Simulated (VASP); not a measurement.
# TePb (Fm-3m) in VASP: single point with PBE

Aim: the single point of TePb with PBE.

Program: VASP 6.6.1. These are calculated values, not measurements. Logs are shortened: lines on timing, memory, paths and dates and some standing lists are left out, and cuts for length are marked.

### 1 The cell of the first run

It takes space group Fm-3m (No. 225, cubic). Conventional cell: a = 6.570 Å, b = 6.570 Å, c = 6.570 Å, α = 90.00°, β = 90.00°, γ = 90.00°. Within 4.3 Å of Te (site symmetry m-3m) lie 6 Pb at 3.28 Å. Pb (site symmetry m-3m) has 6 Te at 3.28 Å within 4.3 Å.

### 2 Single point, PBE

Input file INCAR:

```
SYSTEM = TePb
PREC = Accurate
ENCUT = 500
EDIFF = 1E-6
ISMEAR = 0
SIGMA = 0.02
LREAL = .False.
LASPH = .True.
NELM = 120
ALGO = Normal
ISIF = 2
LWAVE = .False.
LCHARG = .False.
GGA = PE
NBANDS = 17
GGA_COMPAT = .False.
```

Input file KPOINTS:

```
regular mesh
0
Gamma
  8 8 8
  0 0 0
```

Input file POSCAR:

```
TePb
1.0
    0.0000000000      3.2848050034      3.2848050034
    3.2848050034      0.0000000000      3.2848050034
    3.2848050034      3.2848050034      0.0000000000
Te Pb
1 1
Direct
    0.0000000000      0.0000000000      0.0000000000
    0.5000000000      0.5000000000      0.5000000000
```

Potentials or basis: VASP PAW PBE potentials, release 64 (Te, Pb_d).

On the command line:

```console
> cat potpaw_PBE.64/Te/POTCAR potpaw_PBE.64/Pb_d/POTCAR > POTCAR
> mpirun -np 1 vasp_std > vasp.out
```

OUTCAR:

```text
SYSTEM = TePb
   PREC = Accurate
   ENCUT = 500
   EDIFF = 1E-6
   ISMEAR = 0
   LREAL = .False.
   LASPH = .True.
   NELM = 120
   ISIF = 2
   GGA = PE

 ion  position               nearest neighbor table
   1  0.000  0.000  0.000-   2 3.28   2 3.28   2 3.28   2 3.28   2 3.28   2 3.28
   2  0.500  0.500  0.500-   1 3.28   1 3.28   1 3.28   1 3.28   1 3.28   1 3.28

  LATTYP: Found a face centered cubic cell.
 ALAT       =     6.5696100068

  Lattice vectors:

 A1 = (   0.0000000000,   3.2848050034,   3.2848050034)
 A2 = (   3.2848050034,   0.0000000000,   3.2848050034)
 A3 = (   3.2848050034,   3.2848050034,   0.0000000000)

Analysis of symmetry for initial positions (statically):
=====================================================================
 Subroutine PRICEL returns:
 Original cell was already a primitive cell.

 Routine SETGRP: Setting up the symmetry group for a
 face centered cubic supercell.

 Subroutine GETGRP returns: Found 48 space group operations
 (whereof 48 operations were pure point group operations)
 out of a pool of 48 trial point group operations.

The static configuration has the point symmetry O_h .

Analysis of symmetry for dynamics (positions and initial velocities):
=====================================================================
 Subroutine PRICEL returns:
 Original cell was already a primitive cell.

 Routine SETGRP: Setting up the symmetry group for a
 face centered cubic supercell.

 Subroutine GETGRP returns: Found 48 space group operations
 (whereof 48 operations were pure point group operations)
 out of a pool of 48 trial point group operations.

The dynamic configuration has the point symmetry O_h .

 Subroutine INISYM returns: Found 48 space group operations
 (whereof 48 operations are pure point group operations),
 and found     1 'primitive' translations

----------------------------------------------------------------------------------------

                                     Primitive cell

  volume of cell :      70.8857

  direct lattice vectors                    reciprocal lattice vectors
     0.000000000  3.284805003  3.284805003    -0.152216037  0.152216037  0.152216037
     3.284805003  0.000000000  3.284805003     0.152216037 -0.152216037  0.152216037
     3.284805003  3.284805003  0.000000000     0.152216037  0.152216037 -0.152216037

  length of vectors
     4.645415786  4.645415786  4.645415786     0.263645910  0.263645910  0.263645910

  position of ions in fractional coordinates (direct lattice)
[... 74 lines left out ...]
   LNONCOLLINEAR =      F non collinear calculations
   LSORBIT =      F    spin-orbit coupling
   LASPH  =      T    aspherical Exc in radial PAW
   ENCUT  =  500.0 eV  36.75 Ry    6.06 a.u.   8.47  8.47  8.47*2*pi/ulx,y,z
   NELM   =    120;   NELMIN=  2; NELMDL= -5     # of ELM steps
   EDIFF  = 0.1E-05   stopping-criterion for ELM
   LREAL  =      F    real-space projection
   EDIFFG = 0.1E-04   stopping-criterion for IOM
   NSW    =      0    number of steps for IOM
   IBRION =     -1    ionic relax: 0-MD 1-quasi-New 2-CG
   NFREE  =      0    steps in history (QN), initial steepest desc. (CG)
   ISIF   =      2    stress and relaxation
   ISYM   =      2    0-nonsym 1-usesym 2-fastsym
   POTIM  = 0.5000    time-step for ionic-motion
   TEBEG  =    0.0;   TEEND  =   0.0 temperature during run
   PSTRESS=    0.0 pullay stress
   NELECT =      20.0000    total number of electrons
   NUPDOWN=      -1.0000    fix difference up-down
   EMIN   =  10.00;   EMAX   =-10.00  energy-range for DOS
   EFERMI =   0.00;   METHOD = LEGACY
   ISMEAR =     0;   SIGMA  =   0.02  broadening in eV -4-tet -1-fermi 0-gaus
   EFERMI_NEDOS =   21; number of points for ismear=-14 and -15
   IALGO  =     38    algorithm
   IMIX   =      4    mixing-type and parameters
     AMIX     =   0.40;   BMIX     =  1.00
     AMIX_MAG =   1.60;   BMIX_MAG =  1.00
  volume/ion in A,a.u.               =      35.44       239.18
  Fermi-wavevector in a.u.,A,eV,Ry     =   1.073739  2.029072 15.686356  1.152915
  Thomas-Fermi vector in A             =   2.209547
   LORBIT       =      0    0 simple, 1 ext, 2 COOP (PROOUT), +10 PAW based schemes
   GGA     = PE    functional components
   LHFCALC =     F    Hartree Fock is set to
   AEXX    =    0.0000 exact exchange contribution
   IVDW    =     0    specifies the selected vdW correction
   LEPSILON=     F    determine dielectric tensor
   LRPA    =     F    only Hartree local field effects (RPA)
 non-spin polarized calculation
 Gauss-broadening in eV      SIGMA  =   0.02
  energy-cutoff  :      500.00
  volume of cell :       70.89
 maximum number of plane-waves:      1826
 NGX is ok and might be reduce to    36

 number of electron      19.9999999 magnetization

 Free energy of the ion-electron system (eV)
  ---------------------------------------------------
  ext. energy  EPLUGINS =         0.00000000
  ---------------------------------------------------
  free energy    TOTEN  =        -7.52302497 eV

  energy without entropy =       -7.52302497  energy(sigma->0) =       -7.52302497

 E-fermi :   5.0790     XC(G=0):  -9.0789

 val. band max:        4.9929360313   @ k =   0.5000   0.0000   0.0000
 cond. band min:       5.8256638848   @ k =   0.5000   0.0000   0.0000
 fundamental gap:      0.8327278535
 Fermi energy:         5.0790387352

 k-point     1 :       0.0000    0.0000    0.0000
  band No.  band energies     occupation
      1     -11.6487      2.00000
      2     -11.6487      2.00000
      3     -11.6431      2.00000
      4     -11.6431      2.00000
      5     -11.6431      2.00000
      6      -6.6199      2.00000
[... 457 lines left out ...]
      4     -11.6333      2.00000
      5     -11.6269      2.00000
      6      -5.1486      2.00000
[... 9 lines left out ...]
     16      14.7772      0.00000
     17      15.0549      0.00000

 [... further k-points ...]
[... 5 lines left out ...]
  --------------------------------------------------------------------------------------
  -------------------------------------------------------------------------------------
  Total       -0.0239466     -0.0239466     -0.0239466      0.0000000     -0.0000000     -0.0000000
  in kB       -0.5412470     -0.5412470     -0.5412470      0.0000000     -0.0000000     -0.0000000
  external PRESSURE =      -0.5412470 kB  Pullay stress =       0.0000000 kB

 VOLUME and BASIS-vectors are now :
 -----------------------------------------------------------------------------
  energy-cutoff  :      500.00
  volume of cell :       70.89
      direct lattice vectors                 reciprocal lattice vectors
     0.000000000  3.284805003  3.284805003    -0.152216037  0.152216037  0.152216037
     3.284805003  0.000000000  3.284805003     0.152216037 -0.152216037  0.152216037
     3.284805003  3.284805003  0.000000000     0.152216037  0.152216037 -0.152216037

 POSITION                                       TOTAL-FORCE (eV/Angst)
 -----------------------------------------------------------------------------------
      0.00000      0.00000      0.00000        -0.000000      0.000000     -0.000000
      3.28481      3.28481      3.28481         0.000000     -0.000000      0.000000
 -----------------------------------------------------------------------------------
    total drift:                                0.000000      0.000000      0.000000

  FREE ENERGIE OF THE ION-ELECTRON SYSTEM (eV)
  ---------------------------------------------------
  free  energy   TOTEN  =        -7.5230249665 eV

  energy  without entropy=       -7.5230249665  energy(sigma->0) =       -7.52302497
```

OSZICAR:

```text
N       E                     dE             d eps       ncg     rms          rms(c)
DAV:   1     0.148880069962E+03    0.14888E+03   -0.90315E+03   986   0.111E+03
DAV:   2     0.321115061555E+01   -0.14567E+03   -0.14068E+03  1038   0.288E+02
DAV:   3    -0.737633834564E+01   -0.10587E+02   -0.10489E+02  1283   0.825E+01
DAV:   4    -0.765538267470E+01   -0.27904E+00   -0.27888E+00  1224   0.155E+01
DAV:   5    -0.766791479018E+01   -0.12532E-01   -0.12532E-01  1446   0.313E+00    0.302E+00
DAV:   6    -0.752442722128E+01    0.14349E+00   -0.32526E-01  1372   0.377E+00    0.181E+00
DAV:   7    -0.752085263785E+01    0.35746E-02   -0.91156E-02  1220   0.139E+00    0.899E-01
DAV:   8    -0.752328812592E+01   -0.24355E-02   -0.11439E-02  1159   0.108E+00    0.182E-01
DAV:   9    -0.752295589570E+01    0.33223E-03   -0.18077E-03  1398   0.436E-01    0.696E-02
DAV:  10    -0.752302031834E+01   -0.64423E-04   -0.17667E-04  1152   0.874E-02    0.227E-02
DAV:  11    -0.752302493064E+01   -0.46123E-05   -0.36118E-05  1375   0.488E-02    0.114E-02
DAV:  12    -0.752302496651E+01   -0.35865E-07   -0.25115E-06  1144   0.114E-02
   1 F= -.75230250E+01 E0= -.75230250E+01  d E =-.786953E-12
```

stdout:

```text
POSCAR found type information on POSCAR TePb
 POSCAR found :  2 types and       2 ions
 scaLAPACK will be used
 LDA part: xc-table for (Slater+PW92), standard interpolation
 POSCAR, INCAR and KPOINTS ok, starting setup
 FFT: planning ... GRIDC
 FFT: planning ... GRID_SOFT
 FFT: planning ... GRID
 WAVECAR not read
 entering main loop
```

Wall time 27 s (1 thread of Intel Xeon 8481C, shared host); peak memory 0.22 GiB.

Results:

- Free energy: -7.5230 eV
- Pressure: -0.1 GPa
- Band gap on the k mesh: 0.83 eV

Caveat: spin-orbit coupling is left out, which moves the levels of the heavy elements.
